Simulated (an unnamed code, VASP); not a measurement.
## AgPdS3: VASP beside the unnamed code

```
CELL_PARAMETERS angstrom
4.51242 0.00000 0.00000
0.00000 4.51242 0.00000
0.00000 0.00000 4.51242
ATOMIC_POSITIONS crystal
Ag 0.50000 0.50000 0.50000
Pd 0.00000 0.00000 0.00000
S 0.00000 0.50000 0.50000
S 0.50000 0.00000 0.50000
S 0.50000 0.50000 0.00000
```

Alike in both runs: task single point; functional PBE; k mesh 4 × 4 × 4; occupations gaussian, width 0.1 eV; no spin polarisation.

```csv
,VASP,unnamed code
version,VASP 6.6.1,unnamed code
potentials or method,"VASP PAW PBE potentials, release 64 (Ag, Pd, S)","scalar-relativistic, plane waves, PAW"
plane-wave cutoff (eV),520,420
valence electrons in the cell,39,55
```

|  | VASP | unnamed code | unnamed code less VASP |
| --- | --- | --- | --- |
| gap on the k mesh at the Fermi level (eV) | none | none | - |
| pressure (GPa) | 15.8 | 16.1 | +0.31 |

A gap of «none» marks a metal or a gap that the smearing closes. With one functional, cell and mesh, what is left measures potentials, basis and numerics. VASP's potentials hold 39 valence electrons a cell and the unnamed code's 55, so a difference there can come from the potentials and not from the codes.

Time and hardware:

|  | VASP | unnamed code |
| --- | --- | --- |
| wall time | not given | 4.2 s |
| run on | 1 core | 1 thread |
| processor | Intel Xeon Platinum 8488C (Sapphire Rapids) | virtual AMD Turin (Zen 5) |
| launch command | `mpirun -np 1 vasp_std > vasp.out` | `dft run input.yaml --threads 1 --pin off --max-ram 2560MiB --backend cpu --events-out ev --progress --plain --runs-dir out` |

Each time is that of a single run on a host shared with other jobs, which can slow it. A time includes anything else that the run computed. The unnamed code was a development build. These times show the scale of the cost.
